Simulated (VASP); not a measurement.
# Ta2N in VASP: single point with PBE+D3(BJ)

Aim: the single point of Ta2N with PBE+D3(BJ).

All numbers are computed with VASP 6.6.1; they aren't measurements. Logs are shortened: lines on timing, memory, paths and dates and some standing lists are left out, and cuts for length are marked.

**1. The cell of the first run**

The cell holds a slab with vacuum, 6 atoms: a = 3.071 Å, b = 3.071 Å, c = 22.214 Å, α = 90.00°, β = 90.00°, γ = 120.00°.

**2. Single point, PBE+D3(BJ)**

The input, INCAR:

```
SYSTEM = Ta2N
  PREC = Accurate
  ENCUT = 520
  EDIFF = 1E-6
  ISMEAR = 0
  SIGMA = 0.1
  LREAL = .False.
  LASPH = .True.
  NELM = 120
  ALGO = Normal
  ISIF = 2
  LWAVE = .False.
  LCHARG = .False.
  LDIPOL = .True.
  IDIPOL = 3
  DIPOL = 0.5 0.5 0.373
  GGA = PE
  IVDW = 12
  NBANDS = 36
  GGA_COMPAT = .False.
  NELMDL = -8
```

The input, KPOINTS:

```
Automatic mesh
0
Gamma
  12 12 1
  0 0 0
```

The input, POSCAR:

```
Ta2N
1.0
    3.0708588097      0.0000000000      0.0000000000
   -1.5354294049      2.6594417407      0.0000000000
    0.0000000000      0.0000000000     22.2140388663
Ta N
4 2
Direct
    0.3333333333      0.6666666667      0.3110708026
    0.6666666667      0.3333333333      0.2025745983
    0.0000000000      1.0000000000      0.5443849203
    0.3333333333      0.6666666667      0.4358867106
    0.0000000000      0.0000000000      0.2569490386
   -0.3333333333      0.3333333333      0.4900099135
```

Potentials or basis: VASP PAW PBE potentials, release 64 (Ta_pv, N).

Started as:

```console
> cat potpaw_PBE.64/Ta_pv/POTCAR potpaw_PBE.64/N/POTCAR > POTCAR
> mpirun -np 1 vasp_std > vasp.out
```

OUTCAR:

```text
SYSTEM = Ta2N
   PREC = Accurate
   ENCUT = 520
   EDIFF = 1E-6
   ISMEAR = 0
   LREAL = .False.
   LASPH = .True.
   NELM = 120
   ISIF = 2
   GGA = PE
   IVDW = 12
   NELMDL = -8
 IVDW          = 12

 ion  position               nearest neighbor table
   1  0.333  0.667  0.311-   5 2.14   5 2.14   5 2.14   4 2.77   2 2.99   2 2.99   2 2.99
   2  0.667  0.333  0.203-   5 2.15   5 2.15   5 2.15   1 2.99   1 2.99   1 2.99
   3  0.000  0.000  0.544-   6 2.15   6 2.15   6 2.15   4 2.99   4 2.99   4 2.99
   4  0.333  0.667  0.436-   6 2.14   6 2.14   6 2.14   1 2.77   3 2.99   3 2.99   3 2.99
   5  0.000  0.000  0.257-   1 2.14   1 2.14   1 2.14   2 2.15   2 2.15   2 2.15
   6  0.667  0.333  0.490-   4 2.14   4 2.14   4 2.14   3 2.15   3 2.15   3 2.15

  LATTYP: Found a hexagonal cell.
 ALAT       =     3.0708588097
 C/A-ratio  =     7.2338196716

  Lattice vectors:

 A1 = (   3.0708588097,   0.0000000000,   0.0000000000)
 A2 = (  -1.5354294049,   2.6594417407,   0.0000000000)
 A3 = (   0.0000000000,   0.0000000000,  22.2140388663)

Analysis of symmetry for initial positions (statically):
=====================================================================
 Subroutine PRICEL returns:
 Original cell was already a primitive cell.

 Routine SETGRP: Setting up the symmetry group for a
 hexagonal supercell.

 Subroutine GETGRP returns: Found 12 space group operations
 (whereof  6 operations were pure point group operations)
 out of a pool of 24 trial point group operations.

The static configuration has the point symmetry C_3v.
 The point group associated with its full space group is D_3d.

Analysis of symmetry for dynamics (positions and initial velocities):
=====================================================================
 Subroutine PRICEL returns:
 Original cell was already a primitive cell.

 Routine SETGRP: Setting up the symmetry group for a
 hexagonal supercell.

 Subroutine GETGRP returns: Found 12 space group operations
 (whereof  6 operations were pure point group operations)
 out of a pool of 24 trial point group operations.

The dynamic configuration has the point symmetry C_3v.
 The point group associated with its full space group is D_3d.

 Subroutine INISYM returns: Found 12 space group operations
 (whereof  6 operations are pure point group operations),
 and found     1 'primitive' translations

----------------------------------------------------------------------------------------

                                     Primitive cell

  volume of cell :     181.4169

  direct lattice vectors                    reciprocal lattice vectors
     3.070858810  0.000000000  0.000000000     0.325641803  0.188009383  0.000000000
    -1.535429405  2.659441741  0.000000000     0.000000000  0.376018765  0.000000000
     0.000000000  0.000000000 22.214038866     0.000000000  0.000000000  0.045016577

  length of vectors
     3.070858810  3.070858810 22.214038866     0.376018765  0.376018765  0.045016577

  position of ions in fractional coordinates (direct lattice)
     0.333333333  0.666666667  0.311070803
     0.666666667  0.333333333  0.202574598
     0.000000000  0.000000000  0.544384920
     0.333333333  0.666666667  0.435886711
     0.000000000  0.000000000  0.256949039
     0.666666667  0.333333333  0.490009914

  ion indices of the primitive-cell ions
   primitive index   ion index
                 1           1
                 2           2
                 3           3
                 4           4
                 5           5
                 6           6

----------------------------------------------------------------------------------------

 KPOINTS: Automatic mesh

Automatic generation of k-mesh.
 Grid dimensions read from file:
 generate k-points for:   12   12    1

 Generating k-lattice:

  Cartesian coordinates                     Fractional coordinates (reciprocal lattice)
     0.027136817  0.015667449  0.000000000     0.083333333 -0.000000000  0.000000000
     0.000000000  0.031334897  0.000000000     0.000000000  0.083333333  0.000000000
     0.000000000  0.000000000  0.045016577     0.000000000  0.000000000  1.000000000

  Length of vectors
     0.031334897  0.031334897  0.045016577

  Shift w.r.t. Gamma in fractional coordinates (k-lattice)
     0.000000000  0.000000000  0.000000000

 Subroutine IBZKPT returns following result:
 ===========================================

 Found     19 irreducible k-points:

 Following reciprocal coordinates:
            Coordinates               Weight
  0.000000  0.000000  0.000000      1.000000
  0.083333  0.000000  0.000000      6.000000
  0.166667 -0.000000  0.000000      6.000000
  0.250000 -0.000000  0.000000      6.000000
  0.333333 -0.000000  0.000000      6.000000
  0.416667 -0.000000  0.000000      6.000000
[... 11 lines left out ...]
  0.333333  0.250000  0.000000     12.000000
  0.333333  0.333333  0.000000      2.000000
   k-points           NKPTS =     19   k-points in BZ     NKDIM =     19   number of bands    NBANDS=     36
   number of dos      NEDOS =    301   number of ions     NIONS =      6
   total plane-waves  NPLWV =  96768
   dimension x,y,z NGX =    24 NGY =   24 NGZ =  168
   dimension x,y,z NGXF=    48 NGYF=   48 NGZF=  336
   ions per type =               4   2
   NGX,Y,Z   is equivalent  to a cutoff of  12.99, 12.99, 12.57 a.u.
   NGXF,Y,Z  is equivalent  to a cutoff of  25.99, 25.99, 25.15 a.u.
 SYSTEM =  Ta2N
   PREC   = accura    normal or accurate (medium, high low for compatibility)
   ISTART =      0    job   : 0-new  1-cont  2-samecut
   ICHARG =      2    charge: 1-file 2-atom 10-const
   ISPIN  =      1    spin polarized calculation?
   LNONCOLLINEAR =      F non collinear calculations
   LSORBIT =      F    spin-orbit coupling
   LASPH  =      T    aspherical Exc in radial PAW
   ENCUT  =  520.0 eV  38.22 Ry    6.18 a.u.   5.71  5.71 41.30*2*pi/ulx,y,z
   NELM   =    120;   NELMIN=  2; NELMDL= -8     # of ELM steps
   EDIFF  = 0.1E-05   stopping-criterion for ELM
   LREAL  =      F    real-space projection
   EDIFFG = 0.1E-04   stopping-criterion for IOM
   NSW    =      0    number of steps for IOM
   IBRION =     -1    ionic relax: 0-MD 1-quasi-New 2-CG
   NFREE  =      0    steps in history (QN), initial steepest desc. (CG)
   ISIF   =      2    stress and relaxation
   ISYM   =      2    0-nonsym 1-usesym 2-fastsym
   POTIM  = 0.5000    time-step for ionic-motion
   TEBEG  =    0.0;   TEEND  =   0.0 temperature during run
   PSTRESS=    0.0 pullay stress
   NELECT =      54.0000    total number of electrons
   NUPDOWN=      -1.0000    fix difference up-down
   EMIN   =  10.00;   EMAX   =-10.00  energy-range for DOS
   EFERMI =   0.00;   METHOD = LEGACY
   ISMEAR =     0;   SIGMA  =   0.10  broadening in eV -4-tet -1-fermi 0-gaus
   EFERMI_NEDOS =   21; number of points for ismear=-14 and -15
   IALGO  =     38    algorithm
   IMIX   =      4    mixing-type and parameters
     AMIX     =   0.40;   BMIX     =  1.00
     AMIX_MAG =   1.60;   BMIX_MAG =  1.00
  volume/ion in A,a.u.               =      30.24       204.04
  Fermi-wavevector in a.u.,A,eV,Ry     =   1.093067  2.065597 16.256180  1.194796
  Thomas-Fermi vector in A             =   2.229345
   LORBIT       =      0    0 simple, 1 ext, 2 COOP (PROOUT), +10 PAW based schemes
   GGA     = PE    functional components
   LHFCALC =     F    Hartree Fock is set to
   AEXX    =    0.0000 exact exchange contribution
   IVDW    =    12    specifies the selected vdW correction
   LEPSILON=     F    determine dielectric tensor
   LRPA    =     F    only Hartree local field effects (RPA)
 non-spin polarized calculation
 Gauss-broadening in eV      SIGMA  =   0.10
  energy-cutoff  :      520.00
  volume of cell :      181.42
 maximum number of plane-waves:      4916
 NGX is ok and might be reduce to    24
   NGX = 11   NGY = 11   NGZ = 83

 dipolmoment           0.000000      0.000000     -0.000009 electrons x Angstroem

 number of electron      54.0000008 magnetization

 dipolmoment           0.000000      0.000000      0.000146 electrons x Angstroem

 Free energy of the ion-electron system (eV)
  ---------------------------------------------------
  ext. energy  EPLUGINS =         0.00000000
  ---------------------------------------------------
  free energy    TOTEN  =       -63.98440253 eV

  energy without entropy =      -63.96724811  energy(sigma->0) =      -63.97582532

 E-fermi :   0.6744     XC(G=0):  -6.6883

 val. band max:        0.6567944474   @ k =   0.3333   0.2500   0.0000
 cond. band min:       0.6986390726   @ k =   0.4167   0.1667   0.0000
 fundamental gap:      0.0418446252
 Fermi energy:         0.6743644511

 k-point     1 :       0.0000    0.0000    0.0000
  band No.  band energies     occupation
      1     -35.0073      2.00000
      2     -34.8796      2.00000
      3     -34.3813      2.00000
      4     -34.1464      2.00000
      5     -34.1464      2.00000
      6     -34.1354      2.00000
[... 28 lines left out ...]
     35       2.2753      0.00000
     36       2.9173      0.00000

 k-point     2 :       0.0833    0.0000    0.0000
  band No.  band energies     occupation
      1     -34.9945      2.00000
      2     -34.8699      2.00000
      3     -34.3882      2.00000
      4     -34.1937      2.00000
      5     -34.1835      2.00000
      6     -34.1617      2.00000
[... 28 lines left out ...]
     35       2.4951      0.00000
     36       3.1051      0.00000
[... 622 lines left out ...]
     35       3.9928      0.00000
     36       5.1898      0.00000

 k-point    19 :       0.3333    0.3333    0.0000
  band No.  band energies     occupation
      1     -34.7493      2.00000
      2     -34.7472      2.00000
      3     -34.7213      2.00000
      4     -34.7193      2.00000
      5     -34.6987      2.00000
      6     -34.6019      2.00000
[... 28 lines left out ...]
     35       3.9398      0.00000
     36       5.1306      0.00000

------------------------ aborting loop because EDIFF is reached ----------------------------------------

 vacuum level on the upper side and lower side of the slab       (xc-potential included)        -0.141        -0.144

 Edisp (eV)   -2.30276

 E8    (eV) :    -1.1513

  FORCE on cell =-STRESS in cart. coord.  units (eV):
  Direction    XX          YY          ZZ          XY          YZ          ZX
  --------------------------------------------------------------------------------------
  -------------------------------------------------------------------------------------
  Total      -0.53003    -0.53003     0.17657     0.00000     0.00000     0.00000
  in kB      -4.68097    -4.68097     1.55940     0.00000     0.00000     0.00000
  external pressure =       -2.60 kB  Pullay stress =        0.00 kB

 VOLUME and BASIS-vectors are now :
 -----------------------------------------------------------------------------
  energy-cutoff  :      520.00
  volume of cell :      181.42
      direct lattice vectors                 reciprocal lattice vectors
     3.070858810  0.000000000  0.000000000     0.325641803  0.188009383  0.000000000
    -1.535429405  2.659441741  0.000000000     0.000000000  0.376018765  0.000000000
     0.000000000  0.000000000 22.214038866     0.000000000  0.000000000  0.045016577

 POSITION                                       TOTAL-FORCE (eV/Angst)
 -----------------------------------------------------------------------------------
     -0.00000      1.77296      6.91014         0.000000      0.000000      0.051372
      1.53543      0.88648      4.50000         0.000000     -0.000000     -0.048488
      0.00000      0.00000     12.09299        -0.000000      0.000000      0.048488
     -0.00000      1.77296      9.68280        -0.000000     -0.000000     -0.051372
      0.00000      0.00000      5.70788        -0.000000     -0.000000     -0.005753
      1.53543      0.88648     10.88510         0.000000     -0.000000      0.005753
 -----------------------------------------------------------------------------------
    total drift:                               -0.000000      0.000000      0.021180

  FREE ENERGIE OF THE ION-ELECTRON SYSTEM (eV)
  ---------------------------------------------------
  free  energy   TOTEN  =       -66.2871579986 eV

  energy  without entropy=      -66.2700035725  energy(sigma->0) =      -66.27858079

 vacuum level on the upper side and lower side of the slab         5.486         5.484
```

Wall time 3.8 min (1 thread of Intel Xeon (Emerald Rapids), shared host); peak memory 0.36 GiB.

Results:

```
Free energy                : -66.2872 eV
Largest force              : 0.051 eV/Å
Band gap on the k mesh     : zero (bands 27 and 28 overlap by 1.25 eV)
Dispersion energy per atom : -0.384 eV
```

Forces on the atoms (eV/Å):
```
Ta   0.000  0.000  0.051
Ta   0.000  0.000 -0.048
Ta   0.000  0.000  0.048
Ta   0.000  0.000 -0.051
N    0.000  0.000 -0.006
N    0.000  0.000  0.006
```

Caveat: spin-orbit coupling is left out, which moves the levels of the heavy elements.

The gap in the log of VASP goes by the Fermi energy; the results here count the filled bands.